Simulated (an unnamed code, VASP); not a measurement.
SrLiSbS3 in VASP and in the unnamed code

```xyz
24
Lattice="5.9300 0.0000 0.0000 0.0000 12.3260 0.0000 -0.0431 0.0000 7.9409" Properties=species:S:1:pos:R:3 pbc="T T T"
Li    1.4876    9.0756    2.8921
Li    4.4209    2.9126    1.0784
Li    4.3993    3.2504    5.0488
Li    1.4660    9.4134    6.8625
Sr    4.4692    7.1110    1.2153
Sr    1.4393    0.9480    2.7552
Sr    1.4177    5.2150    6.7256
Sr    4.4476   11.3780    5.1857
Sb    4.3503   11.2026    1.1981
Sb    1.5581    5.0396    2.7723
Sb    1.5366    1.1234    6.7428
Sb    4.3288    7.2864    5.1686
S     1.9570   10.8459    1.0812
S     3.9515    4.6829    2.8892
S     3.9299    1.4801    6.8597
S     1.9354    7.6431    5.0517
S     4.8029    9.5073    2.9139
S     1.1055    3.3443    1.0565
S     1.0840    2.8187    5.0270
S     4.7813    8.9817    6.8843
S     4.3840    0.8212    2.7437
S     1.5245    6.9842    1.2268
S     1.5029   11.5048    5.1972
S     4.3624    5.3418    6.7141
```

Alike in both runs: task electric field gradients; functional PBE; k mesh 5 × 3 × 4; occupations fermi-dirac, width 0.02 eV; no spin polarisation.

```csv
,VASP,unnamed code
version,VASP 6.6.1,unnamed code
potentials or method,"VASP PAW PBE potentials, release 64 (Li_sv, Sr_sv, Sb, S)","plane-wave PAW, scalar-relativistic"
plane-wave cutoff (eV),520,420
valence electrons in the cell,144,184
```

|  | VASP | unnamed code | unnamed code less VASP |
| --- | --- | --- | --- |
| gap on the k mesh at the Fermi level (eV) | 1.91 | 1.94 | +0.027 |
| rms of the force components (eV/Å) | 0.197 | 0.187 | -0.0093 |
| size of Vzz on the site where it differs most (V/Å²) | 204.9 | 217.7 | +12.80 |

Atom by atom the forces differ by 0.011 eV/Å (rms over components). With one functional, cell and mesh, what is left measures potentials, basis and numerics. VASP's potentials hold 144 valence electrons a cell and the unnamed code's 184, so a difference there can come from the potentials and not from the codes.

Spin-orbit coupling is off throughout. Noted on VASP's run: the cutoff is under 1.25 times that of the potentials, so the pressure is a little rough.

Run times:

- unnamed code: 98 s of wall time on 2 threads of an Arm Neoverse V1, started by `dft run input.yaml --threads 2 --pin off --max-ram 5120MiB --backend cpu --events-out ev --progress --plain --runs-dir out`.

Each time is that of a single run on a shared host, so it is rough. A time includes anything else that the run computed. The unnamed code was a development build. These times show the scale of the cost.
